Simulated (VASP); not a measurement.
# HfSi (Pnma) in VASP: a series of runs

Runs on HfSi. Level: PBEsol. Tasks: single point, relaxation of shape and atoms at fixed volume.

Program: VASP 6.6.1. These are calculated values, not measurements. Logs are shortened: lines on timing, memory, paths and dates and some standing lists are left out, and cuts for length are marked.

## 1. The cell of the first run

The structure is orthorhombic, space group Pnma (No. 62). The conventional cell has a = 6.671 Å, b = 3.681 Å, c = 5.107 Å, α = 90.00°, β = 90.00°, γ = 90.00°. Hf (site symmetry m) has 7 Si at 2.63 to 2.80 Å and 10 Hf at 3.24 to 3.68 Å within 3.7 Å. Si (site symmetry m) has 2 Si at 2.40 Å and 7 Hf at 2.63 to 2.80 Å within 3.2 Å.

## 2. Single point, PBEsol (15.68 Å³/atom)

INCAR

```
ALGO = Normal ; EDIFF = 1E-7
ENCUT = 520 ; GGA = PS
ISIF = 2 ; ISMEAR = 0
LASPH = True ; LCHARG = False
LREAL = False ; LWAVE = False
NBANDS = 38 ; NELM = 80
PREC = Accurate ; SIGMA = 0.1
```

KPOINTS

```
k-points
0
Gamma
  6 10 8
```

POSCAR

```
HfSi
1.0
    6.6712063159      0.0000000000      0.0000000000
    0.0000000000      3.6808103679      0.0000000000
    0.0000000000      0.0000000000      5.1071073896
Hf Si
4 4
Direct
    0.1748781287      0.2500000000      0.1258483420
    0.3251218713      0.7500000000      0.6258483420
    0.6748781287      0.2500000000      0.3741516580
    0.8251218713      0.7500000000      0.8741516580
    0.0430339510      0.2500000000      0.6394247007
    0.4569660490      0.7500000000      0.1394247007
    0.5430339510      0.2500000000      0.8605752993
    0.9569660490      0.7500000000      0.3605752993
```

Potentials or basis: VASP PAW PBE potentials, release 64 (Hf_pv, Si).

Command:

```sh
$ cat potpaw_PBE.64/Hf_pv/POTCAR potpaw_PBE.64/Si/POTCAR > POTCAR
$ mpirun -np 1 vasp_std > vasp.out
```

OUTCAR:

```text
EDIFF = 1E-7
   ENCUT = 520
   GGA = PS
   ISIF = 2
   ISMEAR = 0
   LASPH = True
   LREAL = False
   NELM = 80
   PREC = Accurate

 ion  position               nearest neighbor table
   1  0.175  0.250  0.126-   6 2.63   6 2.63   8 2.63   8 2.63   5 2.64   5 2.77   7 2.80   4 3.24
                             4 3.24   2 3.30   2 3.30   2 3.30   2 3.30   3 3.57   3 3.57
   2  0.325  0.750  0.626-   5 2.63   5 2.63   7 2.63   7 2.63   6 2.64   6 2.77   8 2.80   3 3.24
                             3 3.24   1 3.30   1 3.30   1 3.30   1 3.30   4 3.57   4 3.57
   3  0.675  0.250  0.374-   8 2.63   8 2.63   6 2.63   6 2.63   7 2.64   7 2.77   5 2.80   2 3.24
                             2 3.24   4 3.30   4 3.30   4 3.30   4 3.30   1 3.57   1 3.57
   4  0.825  0.750  0.874-   7 2.63   7 2.63   5 2.63   5 2.63   8 2.64   8 2.77   6 2.80   1 3.24
                             1 3.24   3 3.30   3 3.30   3 3.30   3 3.30   2 3.57   2 3.57
   5  0.043  0.250  0.639-   8 2.40   8 2.40   2 2.63   2 2.63   4 2.63   4 2.63   1 2.64   1 2.77
                             3 2.80
   6  0.457  0.750  0.139-   7 2.40   7 2.40   1 2.63   1 2.63   3 2.63   3 2.63   2 2.64   2 2.77
                             4 2.80
   7  0.543  0.250  0.861-   6 2.40   6 2.40   4 2.63   4 2.63   2 2.63   2 2.63   3 2.64   3 2.77
                             1 2.80
   8  0.957  0.750  0.361-   5 2.40   5 2.40   3 2.63   3 2.63   1 2.63   1 2.63   4 2.64   4 2.77
                             2 2.80

  LATTYP: Found a simple orthorhombic cell.
 ALAT       =     3.6808103679
 B/A-ratio  =     1.3874953826
 C/A-ratio  =     1.8124286907

  Lattice vectors:

 A1 = (   0.0000000000,   3.6808103679,   0.0000000000)
 A2 = (   0.0000000000,   0.0000000000,   5.1071073896)
 A3 = (   6.6712063159,   0.0000000000,   0.0000000000)

Analysis of symmetry for initial positions (statically):
=====================================================================
 Subroutine PRICEL returns:
 Original cell was already a primitive cell.

 Routine SETGRP: Setting up the symmetry group for a
 simple orthorhombic supercell.

 Subroutine GETGRP returns: Found  8 space group operations
 (whereof  2 operations were pure point group operations)
 out of a pool of  8 trial point group operations.

The static configuration has the point symmetry S_2 .
 The point group associated with its full space group is D_2h.

Analysis of symmetry for dynamics (positions and initial velocities):
=====================================================================
 Subroutine PRICEL returns:
 Original cell was already a primitive cell.

 Routine SETGRP: Setting up the symmetry group for a
 simple orthorhombic supercell.

 Subroutine GETGRP returns: Found  8 space group operations
 (whereof  2 operations were pure point group operations)
 out of a pool of  8 trial point group operations.

The dynamic configuration has the point symmetry S_2 .
 The point group associated with its full space group is D_2h.

 Subroutine INISYM returns: Found  8 space group operations
 (whereof  2 operations are pure point group operations),
 and found     1 'primitive' translations

----------------------------------------------------------------------------------------

                                     Primitive cell

  volume of cell :     125.4073

  direct lattice vectors                    reciprocal lattice vectors
     6.671206316  0.000000000  0.000000000     0.149897927  0.000000000  0.000000000
     0.000000000  3.680810368  0.000000000     0.000000000  0.271679304  0.000000000
     0.000000000  0.000000000  5.107107390     0.000000000  0.000000000  0.195805556

  length of vectors
     6.671206316  3.680810368  5.107107390     0.149897927  0.271679304  0.195805556

  position of ions in fractional coordinates (direct lattice)
     0.174878129  0.250000000  0.125848342
     0.325121871  0.750000000  0.625848342
     0.674878129  0.250000000  0.374151658
     0.825121871  0.750000000  0.874151658
     0.043033951  0.250000000  0.639424701
     0.456966049  0.750000000  0.139424701
     0.543033951  0.250000000  0.860575299
     0.956966049  0.750000000  0.360575299

  ion indices of the primitive-cell ions
   primitive index   ion index
                 1           1
                 2           2
                 3           3
                 4           4
                 5           5
                 6           6
                 7           7
                 8           8

----------------------------------------------------------------------------------------

 KPOINTS: k-points

Automatic generation of k-mesh.
 Grid dimensions read from file:
 generate k-points for:    6   10    8

 Generating k-lattice:

  Cartesian coordinates                     Fractional coordinates (reciprocal lattice)
     0.024982988  0.000000000  0.000000000     0.166666667  0.000000000  0.000000000
     0.000000000  0.027167930  0.000000000     0.000000000  0.100000000  0.000000000
     0.000000000  0.000000000  0.024475694     0.000000000  0.000000000  0.125000000

  Length of vectors
     0.024982988  0.027167930  0.024475694

  Shift w.r.t. Gamma in fractional coordinates (k-lattice)
     0.000000000  0.000000000  0.000000000

 Subroutine IBZKPT returns following result:
 ===========================================

 Found    120 irreducible k-points:

 Following reciprocal coordinates:
            Coordinates               Weight
  0.000000  0.000000  0.000000      1.000000
  0.166667  0.000000  0.000000      2.000000
  0.333333  0.000000  0.000000      2.000000
  0.500000  0.000000  0.000000      1.000000
  0.000000  0.100000  0.000000      2.000000
  0.166667  0.100000  0.000000      4.000000
[... 16 lines left out ...]
  0.333333  0.500000  0.000000      2.000000
  0.500000  0.500000  0.000000      1.000000
 [... further k-points ...]
   k-points           NKPTS =    120   k-points in BZ     NKDIM =    120   number of bands    NBANDS=     38
   number of dos      NEDOS =    301   number of ions     NIONS =      8
   total plane-waves  NPLWV =  56000
   dimension x,y,z NGX =    50 NGY =   28 NGZ =   40
   dimension x,y,z NGXF=   100 NGYF=   56 NGZF=   80
   ions per type =               4   4
   NGX,Y,Z   is equivalent  to a cutoff of  12.46, 12.65, 13.02 a.u.
   NGXF,Y,Z  is equivalent  to a cutoff of  24.92, 25.29, 26.04 a.u.
 SYSTEM =  unknown system
   PREC   = accura    normal or accurate (medium, high low for compatibility)
   ISTART =      0    job   : 0-new  1-cont  2-samecut
   ICHARG =      2    charge: 1-file 2-atom 10-const
   ISPIN  =      1    spin polarized calculation?
   LNONCOLLINEAR =      F non collinear calculations
   LSORBIT =      F    spin-orbit coupling
   LASPH  =      T    aspherical Exc in radial PAW
   ENCUT  =  520.0 eV  38.22 Ry    6.18 a.u.  12.40  6.84  9.50*2*pi/ulx,y,z
   NELM   =     80;   NELMIN=  2; NELMDL= -5     # of ELM steps
   EDIFF  = 0.1E-06   stopping-criterion for ELM
   LREAL  =      F    real-space projection
   EDIFFG = 0.1E-05   stopping-criterion for IOM
   NSW    =      0    number of steps for IOM
   IBRION =     -1    ionic relax: 0-MD 1-quasi-New 2-CG
   NFREE  =      0    steps in history (QN), initial steepest desc. (CG)
   ISIF   =      2    stress and relaxation
   ISYM   =      2    0-nonsym 1-usesym 2-fastsym
   POTIM  = 0.5000    time-step for ionic-motion
   TEBEG  =    0.0;   TEEND  =   0.0 temperature during run
   PSTRESS=    0.0 pullay stress
   NELECT =      56.0000    total number of electrons
   NUPDOWN=      -1.0000    fix difference up-down
   EMIN   =  10.00;   EMAX   =-10.00  energy-range for DOS
   EFERMI =   0.00;   METHOD = LEGACY
   ISMEAR =     0;   SIGMA  =   0.10  broadening in eV -4-tet -1-fermi 0-gaus
   EFERMI_NEDOS =   21; number of points for ismear=-14 and -15
   IALGO  =     38    algorithm
   IMIX   =      4    mixing-type and parameters
     AMIX     =   0.40;   BMIX     =  1.00
     AMIX_MAG =   1.60;   BMIX_MAG =  1.00
  volume/ion in A,a.u.               =      15.68       105.79
  Fermi-wavevector in a.u.,A,eV,Ry     =   1.251305  2.364624 21.303521  1.565765
  Thomas-Fermi vector in A             =   2.385259
   LORBIT       =      0    0 simple, 1 ext, 2 COOP (PROOUT), +10 PAW based schemes
   GGA     = PS    functional components
   LHFCALC =     F    Hartree Fock is set to
   AEXX    =    0.0000 exact exchange contribution
   IVDW    =     0    specifies the selected vdW correction
   LEPSILON=     F    determine dielectric tensor
   LRPA    =     F    only Hartree local field effects (RPA)
 non-spin polarized calculation
 Gauss-broadening in eV      SIGMA  =   0.10
  energy-cutoff  :      520.00
  volume of cell :      125.41
 maximum number of plane-waves:      3410
 NGX is ok and might be reduce to    50

 number of electron      55.9999999 magnetization

 Free energy of the ion-electron system (eV)
  ---------------------------------------------------
  ext. energy  EPLUGINS =         0.00000000
  ---------------------------------------------------
  free energy    TOTEN  =       -71.93909321 eV

  energy without entropy =      -71.93175550  energy(sigma->0) =      -71.93542435

 E-fermi :   8.1223     XC(G=0): -12.0209

 val. band max:        8.1219629042   @ k =   0.1667   0.2000   0.3750
 cond. band min:       8.1653854077   @ k =   0.1667   0.1000   0.2500
 fundamental gap:      0.0434225035
 Fermi energy:         8.1223365156

 k-point     1 :       0.0000    0.0000    0.0000
  band No.  band energies     occupation
      1     -22.3026      2.00000
      2     -22.3022      2.00000
      3     -22.2601      2.00000
      4     -22.1537      2.00000
      5     -22.1448      2.00000
      6     -22.1166      2.00000
[... 30 lines left out ...]
     37      11.6978      0.00000
     38      12.1492      0.00000
[... 941 lines left out ...]
     37      12.3000      0.00000
     38      12.3000      0.00000

 [... further k-points ...]

------------------------ aborting loop because EDIFF is reached ----------------------------------------

  FORCE on cell =-STRESS in cart. coord.  units (eV):
  Direction    XX          YY          ZZ          XY          YZ          ZX
  --------------------------------------------------------------------------------------
  -------------------------------------------------------------------------------------
  Total        9.0110382      8.9815452      8.9503627      0.0000000      0.0000000      0.0000000
  in kB      115.1231346    114.7463381    114.3479573      0.0000000      0.0000000      0.0000000
  external PRESSURE =     114.7391433 kB  Pullay stress =       0.0000000 kB

 VOLUME and BASIS-vectors are now :
 -----------------------------------------------------------------------------
  energy-cutoff  :      520.00
  volume of cell :      125.41
      direct lattice vectors                 reciprocal lattice vectors
     6.671206316  0.000000000  0.000000000     0.149897927  0.000000000  0.000000000
     0.000000000  3.680810368  0.000000000     0.000000000  0.271679304  0.000000000
     0.000000000  0.000000000  5.107107390     0.000000000  0.000000000  0.195805556

 POSITION                                       TOTAL-FORCE (eV/Angst)
 -----------------------------------------------------------------------------------
      1.16665      0.92020      0.64272        -0.001468     -0.000000     -0.008401
      2.16896      2.76061      3.19627         0.001468     -0.000000     -0.008401
      4.50225      0.92020      1.91083        -0.001468      0.000000      0.008401
      5.50456      2.76061      4.46439         0.001468      0.000000      0.008401
      0.28709      0.92020      3.26561        -0.007393     -0.000000     -0.016159
      3.04851      2.76061      0.71206         0.007393      0.000000     -0.016159
      3.62269      0.92020      4.39505        -0.007393     -0.000000      0.016159
      6.38412      2.76061      1.84150         0.007393     -0.000000      0.016159
 -----------------------------------------------------------------------------------
    total drift:                               -0.000000      0.000000     -0.000000

  FREE ENERGIE OF THE ION-ELECTRON SYSTEM (eV)
  ---------------------------------------------------
  free  energy   TOTEN  =       -71.9390932106 eV

  energy  without entropy=      -71.9317554981  energy(sigma->0) =      -71.93542435
```

Wall time 3.5 min (1 thread of Intel Xeon 6975P-C (Granite Rapids), shared host); peak memory 0.53 GiB.

What came out:

```
Free energy            : -71.9391 eV
Pressure               : 11.5 GPa
Largest force          : 0.018 eV/Å
Band gap on the k mesh : zero (bands 28 and 29 overlap by 0.42 eV)
```

Forces on the atoms (eV/Å):
```
Hf  -0.001  0.000 -0.008
Hf   0.001  0.000 -0.008
Hf  -0.001  0.000  0.008
Hf   0.001  0.000  0.008
Si  -0.007  0.000 -0.016
Si   0.007  0.000 -0.016
Si  -0.007  0.000  0.016
Si   0.007  0.000  0.016
```

Levels at points of the mesh, in eV from the Fermi level:
```
           k point  band 26  band 27  band 28  band 29  band 30  band 31
(0.00, 0.00, 0.00)    -0.55    -0.38    -0.27     0.39     0.69     0.92
(0.50, 0.00, 0.00)    -0.99    -0.68    -0.68     0.15     0.15     1.18
(0.00, 0.50, 0.00)    -2.20    -1.71    -1.71     2.29     2.29     2.77
(0.50, 0.50, 0.00)    -2.08    -2.08    -2.08     3.16     3.16     3.16
(0.00, 0.00, 0.50)    -1.30    -0.18    -0.18     0.94     0.94     1.06
(0.50, 0.00, 0.50)    -1.32    -0.80    -0.80     0.60     0.60     1.38
(0.00, 0.50, 0.50)    -0.83    -0.62    -0.62    -0.10    -0.10     0.89
(0.50, 0.50, 0.50)    -1.82    -1.82    -1.82     2.07     2.07     2.07
```

Caveat: the cell stands under pressure; the PAW data sets were made with another functional, which shifts forces and pressure a little; spin-orbit coupling is left out, which moves the levels of the heavy elements.

(Part 1 of 2 ends here.)

The gap in the log of VASP goes by the Fermi energy; the results here count the filled bands.